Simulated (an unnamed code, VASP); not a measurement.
## Two plane-wave programs on BiTe

INCAR

```
PREC     = Accurate       # precision mode
ENCUT    = 600            # plane-wave cutoff, eV
EDIFF    = 1E-6           # SCF threshold, eV
ISMEAR   = -1             # smearing method
SIGMA    = 0.05           # smearing width, eV
LREAL    = False          # projectors in reciprocal space
LASPH    = True           # aspherical terms in the spheres
NELM     = 100            # most SCF steps
ALGO     = Normal         # electronic algorithm
ISIF     = 3              # what is computed and relaxed
LWAVE    = False          # write WAVECAR
LCHARG   = False          # write CHGCAR
GGA      = RP             # functional
IVDW     = 12             # dispersion correction
IBRION   = 2              # ionic algorithm
NSW      = 60             # ionic steps
EDIFFG   = -0.01          # ionic threshold
```

Contents of KPOINTS:

```
Automatic mesh
0
Gamma
  7 7 7
```

The input POSCAR:

```
BiTe
1.0
    0.0000000000      3.2350000000      3.2350000000
    3.2350000000      0.0000000000      3.2350000000
    3.2350000000      3.2350000000      0.0000000000
Bi Te
1 1
Direct
    0.0000000000      0.0000000000      0.0000000000
    0.5000000000      0.5000000000      0.5000000000
```

Contents of input.yaml:

```yaml
crystal:
  lattice:
    - [0.0, 3.235, 3.235]
    - [3.235, 0.0, 3.235]
    - [3.235, 3.235, 0.0]
  atoms:
    - { symbol: Bi, position: [0.0, 0.0, 0.0] }
    - { symbol: Te, position: [0.5, 0.5, 0.5] }
hamiltonian:
  xc: rpbe
  pseudopotentials: { kind: paw }
  dispersion: d3bj
kpoints:
  mp_grid: { grid: [7, 7, 7] }
scf:
  occupations: { method: fermi_dirac, width: 0.05 }
output:
  forces: true
  stress: true
  eigenvalues: true
relax:
  f_tol: 0.01
  max_steps: 40
  cell: { stress_tol: 0.05 }
```

Alike in both runs: task relaxation of cell and atoms; functional RPBE; dispersion D3(BJ); k mesh 7 × 7 × 7; occupations fermi-dirac, width 0.05 eV; no spin polarisation.

|  | VASP | unnamed code |
| --- | --- | --- |
| version | VASP 6.6.1 | unnamed code |
| potentials or method | VASP PAW PBE potentials, release 64 (Bi_d, Te) | unnamed-code PAW |
| plane-wave cutoff (eV) | 600 | 420 |
| valence electrons in the cell | 21 | 31 |

```csv
,VASP,unnamed code,unnamed code less VASP
"gap on the k mesh at the Fermi level, each at its own relaxed structure (eV)",none,none,-
relaxed volume (Å³/atom),26.41,26.42,+0.014
relaxed cell length with the largest relative difference (Å),4.211,4.212,+0.0008
```

VASP's potentials were made for PBE, not for RPBE. A gap of «none» marks a metal or a gap that the smearing closes. VASP's potentials hold 21 valence electrons a cell and the unnamed code's 31, so a difference there can come from the potentials and not from the codes.

Spin-orbit coupling is off throughout. Noted on VASP's run: the volume moved by over 15 %. Noted on the unnamed code's run: the volume moved by over 15 %; the plane-wave basis is chosen anew once the cell has moved, so the energies of steps on either side of that aren't comparable.

Cost of the runs:

- unnamed code: 5.6 s of wall time on 2 threads of an Arm Neoverse V2, started by `dft run input.yaml --threads 2 --pin off --max-ram 5632MiB --backend cpu --events-out ev --progress --plain --runs-dir out`.

Each run was timed once on a host shared with other jobs, which can slow it. The unnamed code's time covers its whole relaxation, of 7 steps. The unnamed code was a development build. These times show the scale of the cost.
